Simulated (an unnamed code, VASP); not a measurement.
# Two plane-wave programs on NaCl

```
Na Cl
1.0
     0.01713    3.08727    3.08727
     3.08727    0.01713    3.08727
     3.10441    3.10441    0.00000
Na Cl
1 1
Direct
  0.00125 0.00125 0.99875
  0.24875 0.24875 0.25125
```

Change from the starting cell: shear_xy strain +1.1%.

Alike in both runs: task single point; functional HSE06; k mesh 6 × 6 × 6; no spin polarisation.

|  | VASP | unnamed code |
| --- | --- | --- |
| version | VASP 6.6.1 | unnamed code |
| potentials or method | VASP PAW PBE potentials, release 64 (Na_pv, Cl) | plane waves, PAW |
| plane-wave cutoff (eV) | 520 | 420 |
| occupations | gaussian, width 0.01 eV | fixed |
| valence electrons in the cell | 14 | 16 |

|  | VASP | unnamed code | unnamed code less VASP |
| --- | --- | --- | --- |
| gap on the k mesh at the Fermi level (eV) | 6.22 | 6.23 | +0.008 |
| pressure (GPa) | 0.4 | 0.4 | -0.03 |
| traceless stress, the component that is largest in VASP (GPa) | -0.07 | -0.07 | 0.000 |

VASP's potentials hold 14 valence electrons a cell and the unnamed code's 16, so a difference there can come from the potentials and not from the codes. The unnamed code's warnings: stress exchange threshold loose, stress scf threshold loose.
